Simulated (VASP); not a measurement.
# Cm2Si in VASP: notebook

Cm2Si is run at these levels: PBEsol; tasks: single point.

Program: VASP 6.6.1. These are calculated values, not measurements. Logs are shortened: lines on timing, memory, paths and dates and some standing lists are left out, and cuts for length are marked.

## 1. The cell of the first run

It takes space group Fm-3m (No. 225, cubic). The conventional cell has a = 6.869 Å, b = 6.869 Å, c = 6.869 Å, α = 90.00°, β = 90.00°, γ = 90.00°. Cm (site symmetry -43m) has 4 Si at 2.97 Å and 6 Cm at 3.43 Å within 3.9 Å. Si (site symmetry m-3m) has 8 Cm at 2.97 Å within 3.9 Å.

## 2. Single point, PBEsol, collinear spin (27.01 Å³/atom)

Input file INCAR:

```
SYSTEM = Cm2Si
  PREC = Accurate
  ENCUT = 520
  EDIFF = 1E-7
  ISMEAR = 0
  SIGMA = 0.05
  LREAL = .FALSE.
  LASPH = .TRUE.
  NELM = 150
  ALGO = Normal
  ISIF = 2
  LWAVE = .FALSE.
  LCHARG = .TRUE.
  ISPIN = 2
  MAGMOM = 7.55 7.55 0
  LORBIT = 11
  LMAXMIX = 6
  GGA = PS
  LELF = .TRUE.
  LVHAR = .TRUE.
  NBANDS = 31
```

Input file KPOINTS:

```
regular mesh
0
G
  8 8 8
  0 0 0
```

Input file POSCAR:

```
Cm2Si
1.0
    0.0000000000      3.4346872134      3.4346872134
    3.4346872134      0.0000000000      3.4346872134
    3.4346872134      3.4346872134      0.0000000000
Cm Si
2 1
Direct
    0.2500000000      0.2500000000      0.2500000000
    0.7500000000      0.7500000000      0.7500000000
    0.0000000000      0.0000000000      0.0000000000
```

Potentials or basis: VASP PAW PBE potentials, release 64 (Cm, Si).

On the command line:

```sh
cat potpaw_PBE.64/Cm/POTCAR potpaw_PBE.64/Si/POTCAR > POTCAR
mpirun -np 1 vasp_std > vasp.out
```

OUTCAR:

```text
SYSTEM = Cm2Si
   PREC = Accurate
   ENCUT = 520
   EDIFF = 1E-7
   ISMEAR = 0
   LREAL = .FALSE.
   LASPH = .TRUE.
   NELM = 150
   ISIF = 2
   ISPIN = 2
   LORBIT = 11
   GGA = PS

 ion  position               nearest neighbor table
   1  0.250  0.250  0.250-   3 2.97   3 2.97   3 2.97   3 2.97   2 3.43   2 3.43   2 3.43   2 3.43
                             2 3.43   2 3.43
   2  0.750  0.750  0.750-   3 2.97   3 2.97   3 2.97   3 2.97   1 3.43   1 3.43   1 3.43   1 3.43
                             1 3.43   1 3.43
   3  0.000  0.000  0.000-   2 2.97   2 2.97   2 2.97   1 2.97   2 2.97   1 2.97   1 2.97   1 2.97

  LATTYP: Found a face centered cubic cell.
 ALAT       =     6.8693744268

  Lattice vectors:

 A1 = (   0.0000000000,   3.4346872134,   3.4346872134)
 A2 = (   3.4346872134,   0.0000000000,   3.4346872134)
 A3 = (   3.4346872134,   3.4346872134,   0.0000000000)

Analysis of symmetry for initial positions (statically):
=====================================================================
 Subroutine PRICEL returns:
 Original cell was already a primitive cell.

 Routine SETGRP: Setting up the symmetry group for a
 face centered cubic supercell.

 Subroutine GETGRP returns: Found 48 space group operations
 (whereof 48 operations were pure point group operations)
 out of a pool of 48 trial point group operations.

The static configuration has the point symmetry O_h .

Analysis of symmetry for dynamics (positions and initial velocities):
=====================================================================
 Subroutine PRICEL returns:
 Original cell was already a primitive cell.

 Routine SETGRP: Setting up the symmetry group for a
 face centered cubic supercell.

 Subroutine GETGRP returns: Found 48 space group operations
 (whereof 48 operations were pure point group operations)
 out of a pool of 48 trial point group operations.

The dynamic configuration has the point symmetry O_h .

Analysis of structural, dynamic, and magnetic symmetry:
=====================================================================
 Subroutine PRICEL returns:
 Original cell was already a primitive cell.

 Routine SETGRP: Setting up the symmetry group for a
 face centered cubic supercell.

 Subroutine GETGRP returns: Found 48 space group operations
 (whereof 48 operations were pure point group operations)
 out of a pool of 48 trial point group operations.

The overall configuration has the point symmetry O_h .

 Subroutine INISYM returns: Found 48 space group operations
 (whereof 48 operations are pure point group operations),
 and found     1 'primitive' translations

----------------------------------------------------------------------------------------

                                     Primitive cell

  volume of cell :      81.0385

  direct lattice vectors                    reciprocal lattice vectors
     0.000000000  3.434687213  3.434687213    -0.145573663  0.145573663  0.145573663
     3.434687213  0.000000000  3.434687213     0.145573663 -0.145573663  0.145573663
     3.434687213  3.434687213  0.000000000     0.145573663  0.145573663 -0.145573663

  length of vectors
     4.857381240  4.857381240  4.857381240     0.252140981  0.252140981  0.252140981

  position of ions in fractional coordinates (direct lattice)
     0.250000000  0.250000000  0.250000000
     0.750000000  0.750000000  0.750000000
     0.000000000  0.000000000  0.000000000

  ion indices of the primitive-cell ions
   primitive index   ion index
                 1           1
                 2           2
                 3           3

----------------------------------------------------------------------------------------

 KPOINTS: regular mesh

Automatic generation of k-mesh.
 Grid dimensions read from file:
 generate k-points for:    8    8    8

 Generating k-lattice:

  Cartesian coordinates                     Fractional coordinates (reciprocal lattice)
    -0.018196708  0.018196708  0.018196708     0.125000000  0.000000000  0.000000000
     0.018196708 -0.018196708  0.018196708     0.000000000  0.125000000  0.000000000
     0.018196708  0.018196708 -0.018196708     0.000000000  0.000000000  0.125000000

  Length of vectors
     0.031517623  0.031517623  0.031517623

  Shift w.r.t. Gamma in fractional coordinates (k-lattice)
     0.000000000  0.000000000  0.000000000

 Subroutine IBZKPT returns following result:
 ===========================================

 Found     29 irreducible k-points:

 Following reciprocal coordinates:
            Coordinates               Weight
  0.000000  0.000000  0.000000      1.000000
  0.125000  0.000000  0.000000      8.000000
  0.250000  0.000000  0.000000      8.000000
  0.375000  0.000000  0.000000      8.000000
  0.500000  0.000000  0.000000      4.000000
  0.125000  0.125000  0.000000      6.000000
[... 16 lines left out ...]
  0.500000  0.250000  0.125000     48.000000
 -0.375000  0.250000  0.125000     24.000000
 [... further k-points ...]
   k-points           NKPTS =     29   k-points in BZ     NKDIM =     29   number of bands    NBANDS=     31
   number of dos      NEDOS =    301   number of ions     NIONS =      3
   total plane-waves  NPLWV =  46656
   dimension x,y,z NGX =    36 NGY =   36 NGZ =   36
   dimension x,y,z NGXF=    72 NGYF=   72 NGZF=   72
   ions per type =               2   1
   NGX,Y,Z   is equivalent  to a cutoff of  12.32, 12.32, 12.32 a.u.
   NGXF,Y,Z  is equivalent  to a cutoff of  24.64, 24.64, 24.64 a.u.
 SYSTEM =  Cm2Si
   PREC   = accura    normal or accurate (medium, high low for compatibility)
   ISTART =      0    job   : 0-new  1-cont  2-samecut
   ICHARG =      2    charge: 1-file 2-atom 10-const
   ISPIN  =      2    spin polarized calculation?
   LNONCOLLINEAR =      F non collinear calculations
   LSORBIT =      F    spin-orbit coupling
   LASPH  =      T    aspherical Exc in radial PAW
   ENCUT  =  520.0 eV  38.22 Ry    6.18 a.u.   9.03  9.03  9.03*2*pi/ulx,y,z
   NELM   =    150;   NELMIN=  2; NELMDL= -5     # of ELM steps
   EDIFF  = 0.1E-06   stopping-criterion for ELM
   LREAL  =      F    real-space projection
   EDIFFG = 0.1E-05   stopping-criterion for IOM
   NSW    =      0    number of steps for IOM
   IBRION =     -1    ionic relax: 0-MD 1-quasi-New 2-CG
   NFREE  =      0    steps in history (QN), initial steepest desc. (CG)
   ISIF   =      2    stress and relaxation
   ISYM   =      2    0-nonsym 1-usesym 2-fastsym
   POTIM  = 0.5000    time-step for ionic-motion
   TEBEG  =    0.0;   TEEND  =   0.0 temperature during run
   PSTRESS=    0.0 pullay stress
   NELECT =      40.0000    total number of electrons
   NUPDOWN=      -1.0000    fix difference up-down
   EMIN   =  10.00;   EMAX   =-10.00  energy-range for DOS
[... 5 lines left out ...]
     AMIX     =   0.40;   BMIX     =  1.00
     AMIX_MAG =   1.60;   BMIX_MAG =  1.00
  volume/ion in A,a.u.               =      27.01       182.29
  Fermi-wavevector in a.u.,A,eV,Ry     =   1.293792  2.444911 22.774745  1.673897
  Thomas-Fermi vector in A             =   2.425415
   LORBIT       =     11    0 simple, 1 ext, 2 COOP (PROOUT), +10 PAW based schemes
   GGA     = PS    functional components
   LHFCALC =     F    Hartree Fock is set to
   AEXX    =    0.0000 exact exchange contribution
   IVDW    =     0    specifies the selected vdW correction
   LEPSILON=     F    determine dielectric tensor
   LRPA    =     F    only Hartree local field effects (RPA)
 spin polarized calculation
 Gauss-broadening in eV      SIGMA  =   0.05
  energy-cutoff  :      520.00
  volume of cell :       81.04
 maximum number of plane-waves:      2204
   NGX = 19   NGY = 19   NGZ = 19

 number of electron      39.9999999 magnetization       7.4338494

 number of electron      40.0000004 magnetization      15.0029148

 Free energy of the ion-electron system (eV)
  ---------------------------------------------------
  ext. energy  EPLUGINS =         0.00000000
  ---------------------------------------------------
  free energy    TOTEN  =       -42.87133929 eV

  energy without entropy =      -42.86885408  energy(sigma->0) =      -42.87009668

 E-fermi :   8.4794     XC(G=0): -10.6665

 val. band max:        8.4599196476   @ k =   0.3750   0.3750   0.0000
 cond. band min:       8.4862720653   @ k =   0.1250   0.1250   0.0000
 fundamental gap:      0.0263524177
 Fermi energy:         8.4793753387

 spin component 1

 k-point     1 :       0.0000    0.0000    0.0000
  band No.  band energies     occupation
      1     -43.6496      1.00000
      2     -43.5621      1.00000
      3     -13.7650      1.00000
      4     -13.7650      1.00000
      5     -13.7650      1.00000
      6     -13.1298      1.00000
[... 23 lines left out ...]
     30      13.4899      0.00000
     31      13.4899      0.00000
[... 751 lines left out ...]
      1     -43.6054      1.00000
      2     -43.6054      1.00000
      3     -13.8372      1.00000
      4     -13.8088      1.00000
      5     -13.4861      1.00000
      6     -13.4848      1.00000
[... 23 lines left out ...]
     30       9.6351      0.00000
     31      10.9169      0.00000

 [... further k-points ...]

 spin component 2

 k-point     1 :       0.0000    0.0000    0.0000
  band No.  band energies     occupation
      1     -39.9605      1.00000
      2     -39.8562      1.00000
      3     -11.0343      1.00000
      4     -11.0343      1.00000
      5     -11.0343      1.00000
      6     -10.3250      1.00000
[... 23 lines left out ...]
     30      14.8524      0.00000
     31      14.8524      0.00000
[... 751 lines left out ...]
      1     -39.9078      1.00000
      2     -39.9078      1.00000
      3     -11.1609      1.00000
      4     -11.1081      1.00000
      5     -10.7353      1.00000
      6     -10.7329      1.00000
[... 23 lines left out ...]
     30      11.2335      0.00000
     31      12.4232      0.00000

 [... further k-points ...]

------------------------ aborting loop because EDIFF is reached ----------------------------------------

  FORCE on cell =-STRESS in cart. coord.  units (eV):
  Direction    XX          YY          ZZ          XY          YZ          ZX
  --------------------------------------------------------------------------------------
  -------------------------------------------------------------------------------------
  Total       -0.8859806     -0.8859806     -0.8859806      0.0000000      0.0000000     -0.0000000
  in kB      -17.5163342    -17.5163342    -17.5163342      0.0000000      0.0000000     -0.0000000
  external PRESSURE =     -17.5163342 kB  Pullay stress =       0.0000000 kB

 VOLUME and BASIS-vectors are now :
 -----------------------------------------------------------------------------
  energy-cutoff  :      520.00
  volume of cell :       81.04
      direct lattice vectors                 reciprocal lattice vectors
     0.000000000  3.434687213  3.434687213    -0.145573663  0.145573663  0.145573663
     3.434687213  0.000000000  3.434687213     0.145573663 -0.145573663  0.145573663
     3.434687213  3.434687213  0.000000000     0.145573663  0.145573663 -0.145573663

 POSITION                                       TOTAL-FORCE (eV/Angst)
 -----------------------------------------------------------------------------------
      1.71734      1.71734      1.71734        -0.000000      0.000000     -0.000000
      5.15203      5.15203      5.15203         0.000000     -0.000000      0.000000
      0.00000      0.00000      0.00000         0.000000      0.000000      0.000000
 -----------------------------------------------------------------------------------
    total drift:                                0.000000      0.000000      0.000000

  FREE ENERGIE OF THE ION-ELECTRON SYSTEM (eV)
  ---------------------------------------------------
  free  energy   TOTEN  =       -42.8713392886 eV

  energy  without entropy=      -42.8688540784  energy(sigma->0) =      -42.87009668

 total charge

# of ion       s       p       d       f       tot
--------------------------------------------------
    1        2.205   6.198   0.857   6.964  16.224
    2        2.205   6.198   0.857   6.964  16.224
    3        0.771   0.925   0.000   0.000   1.696
--------------------------------------------------
tot          5.180  13.322   1.715  13.928  34.144

 magnetization (x)

# of ion       s       p       d       f       tot
--------------------------------------------------
    1        0.040  -0.059   0.362   6.636   6.979
    2        0.040  -0.059   0.362   6.636   6.979
    3       -0.021  -0.046   0.000   0.000  -0.067
--------------------------------------------------
tot          0.058  -0.164   0.724  13.273  13.891
```

Run time: 2.6 min. Hardware: 1 thread of Intel Xeon 6975P-C (Granite Rapids), shared host; peak memory 0.33 GiB.

Results:

```yaml
Free_energy: -42.8713 eV
Pressure: -1.8 GPa
Net_moment: 15.00 μB per cell
Site_moments: Cm +6.98; Si -0.07 μB
Valence_electrons_inside_the_program's_atomic_spheres: Cm 16.22; Si 1.70
```

Caveat: the magnetic or orbital state may not be the lowest; the PAW data sets were made with another functional, which shifts forces and pressure a little; spin-orbit coupling is left out, which moves the levels of the heavy elements.

## 3. Single point, PBEsol, collinear spin (atom 3 (Si) moved 0.02 Å along x)

Input file INCAR:

```
  PREC = Accurate
  ENCUT = 520
  EDIFF = 1E-6
  ISMEAR = 0
  SIGMA = 0.05
  LREAL = F
  LASPH = T
  NELM = 150
  ALGO = Normal
  ISIF = 2
  LWAVE = F
  LCHARG = T
  ISPIN = 2
  MAGMOM = 7.51 7.51 0
  LORBIT = 11
  LMAXMIX = 6
  GGA = PS
  LELF = T
  LVHAR = T
  NBANDS = 31
```

Input file KPOINTS:

```
Automatic mesh
0
Gamma
  8 8 8
```

Input file POSCAR:

```
Cm2Si
1.0
    0.0000000000      3.4083688886      3.4083688886
    3.4083688886      0.0000000000      3.4083688886
    3.4083688886      3.4083688886      0.0000000000
Cm Si
2 1
Direct
    0.2500000000      0.2500000000      0.2500000000
    0.7500000000      0.7500000000      0.7500000000
   -0.0029339547      0.0029339547      0.0029339547
```

Potentials or basis: VASP PAW PBE potentials, release 64 (Cm, Si).

On the command line:

```sh
cat potpaw_PBE.64/Cm/POTCAR potpaw_PBE.64/Si/POTCAR > POTCAR
mpirun -np 1 vasp_std > vasp.out
```

Wall time 4.4 min (1 thread of Intel Xeon 6975P-C (Granite Rapids), shared host); peak memory 0.41 GiB.

The run converged. Its results:

- Free energy: -42.8811 eV
- Pressure: -0.4 GPa
- Largest force: 0.136 eV/Å
- Net moment: 14.97 μB per cell
- Site moments: Cm +6.97; Si -0.07 μB
- Valence electrons inside the program's atomic spheres: Cm 16.25; Si 1.71

Forces on the atoms (eV/Å):
```
Cm   0.068  0.000  0.000
Cm   0.068  0.000  0.000
Si  -0.136  0.000  0.000
```

Levels at points of the mesh, in eV from the Fermi level:
Spin up:
```tsv
k point	band 24	band 25	band 26	band 27	band 28	band 29	band 30	band 31
(0.00, 0.00, 0.00)	-2.49	-2.49	-2.49	-1.51	-1.51	1.09	5.14	5.14
(0.50, 0.00, 0.00)	-2.67	-1.44	-1.44	0.73	0.73	1.17	1.26	2.15
(0.50, 0.50, 0.00)	-2.44	-1.29	-1.10	-0.55	-0.55	-0.49	2.55	2.56
(0.00, 0.50, 0.50)	-2.44	-1.28	-1.10	-0.55	-0.55	-0.49	2.56	2.56
```
Spin down:
| k point | band 11 | band 12 | band 13 | band 14 | band 15 | band 16 |
| --- | --- | --- | --- | --- | --- | --- |
| (0.00, 0.00, 0.00) | -2.57 | -2.57 | -0.37 | -0.02 | -0.02 | 0.91 |
| (0.50, 0.00, 0.00) | -1.61 | -1.61 | 0.36 | 0.44 | 0.44 | 0.44 |
| (0.50, 0.50, 0.00) | -0.75 | -0.75 | -0.35 | 0.12 | 0.41 | 0.90 |
| (0.00, 0.50, 0.50) | -0.75 | -0.75 | -0.35 | 0.12 | 0.41 | 0.90 |

Caveat: the cell differs from its parent crystal (atom 3 (Si) moved 0.02 Å along x); the magnetic or orbital state may not be the lowest; the PAW data sets were made with another functional, which shifts forces and pressure a little; spin-orbit coupling is left out, which moves the levels of the heavy elements.
